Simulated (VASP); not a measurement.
# PaAs2Ir2: single point with PBE

Crystal: PaAs2Ir2.

```
Pa Ir As
1.0
    -2.20066    2.20066    5.76313
     2.20066   -2.20066    5.76313
     2.20066    2.20066   -5.76313
Pa Ir As
1 2 2
Direct
  0.00000 0.00000 0.00000
  0.75000 0.25000 0.50000
  0.25000 0.75000 0.50000
  0.37400 0.37400 0.00000
  0.62600 0.62600 0.00000
```

| Property | Result |
| --- | --- |
| Program | VASP 6.6.1 |
| Task | single point |
| Functional | PBE |
| Potentials or basis | VASP PAW PBE potentials, release 64 (Pa, Ir, As) |
| Cutoff | 520 eV |
| k mesh | 6 × 6 × 6 |
| Occupations | gaussian, width 0.05 eV |
| Spin | collinear spin |
| Starting moments | [2.0, 0.0, 0.0, 0.0, 0.0] μB |
| Dipole correction | no |
| Further INCAR settings | ALGO = Normal; EDIFF = 1e-07; NBANDS = 32 |

```json
{
  "Pressure": "-20.1 GPa",
  "Largest force": "0.377 eV/Å",
  "Band gap on the k mesh": "zero (filled and empty bands overlap)",
  "Net moment": "1.01 μB per cell",
  "Site moments": "Pa +0.92; Ir -0.01; As -0.00 μB",
  "Valence electrons inside the program's atomic spheres": "Pa 10.17; Ir 8.02; As 2.67"
}
```

Forces on the atoms (eV/Å):
```
Pa   0.000  0.000  0.000
Ir   0.000  0.000  0.000
Ir   0.000  0.000  0.000
As   0.000  0.000 -0.377
As   0.000  0.000  0.377
```

Stress tensor (GPa, compression positive):
```
-21.69   0.00   0.00
  0.00 -21.69   0.00
  0.00   0.00 -16.98
```

Levels at points of the mesh, in eV from the Fermi level:
Spin up:
```csv
k point,band 18,band 19,band 20,band 21,band 22,band 23,band 24,band 25
"(0.00, 0.00, 0.00)",-1.10,-0.97,-0.41,-0.41,0.09,0.15,0.24,0.29
"(0.50, 0.00, 0.00)",-1.85,-0.58,-0.41,-0.32,0.01,0.09,0.28,0.29
"(0.50, 0.50, 0.00)",-1.51,-1.50,-0.80,-0.14,0.02,0.19,0.21,0.28
"(0.50, 0.50, 0.50)",-0.98,-0.80,-0.14,0.01,0.01,0.09,0.35,0.48
```
Spin down:
| k point | band 16 | band 17 | band 18 | band 19 | band 20 | band 21 | band 22 | band 23 | band 24 | band 25 |
| --- | --- | --- | --- | --- | --- | --- | --- | --- | --- | --- |
| (0.00, 0.00, 0.00) | -1.28 | -1.28 | -1.07 | -0.85 | 0.07 | 0.07 | 0.09 | 0.29 | 0.57 | 0.65 |
| (0.50, 0.00, 0.00) | -2.45 | -2.20 | -1.81 | -0.47 | -0.25 | -0.06 | 0.38 | 0.53 | 0.70 | 0.85 |
| (0.50, 0.50, 0.00) | -1.88 | -1.52 | -1.51 | -1.49 | -0.74 | 0.13 | 0.28 | 0.54 | 0.56 | 0.72 |
| (0.50, 0.50, 0.50) | -1.05 | -0.92 | -0.92 | -0.78 | 0.09 | 0.35 | 0.68 | 0.68 | 0.71 | 0.74 |

It took 7.4 min on 1 thread of Intel(R) Xeon(R) Platinum 8488C (Sapphire Rapids), with other jobs on the host, peak memory 0.58 GiB.

Caveat: the cell stands under tension; spin-orbit coupling is left out, which moves the levels of the heavy elements.
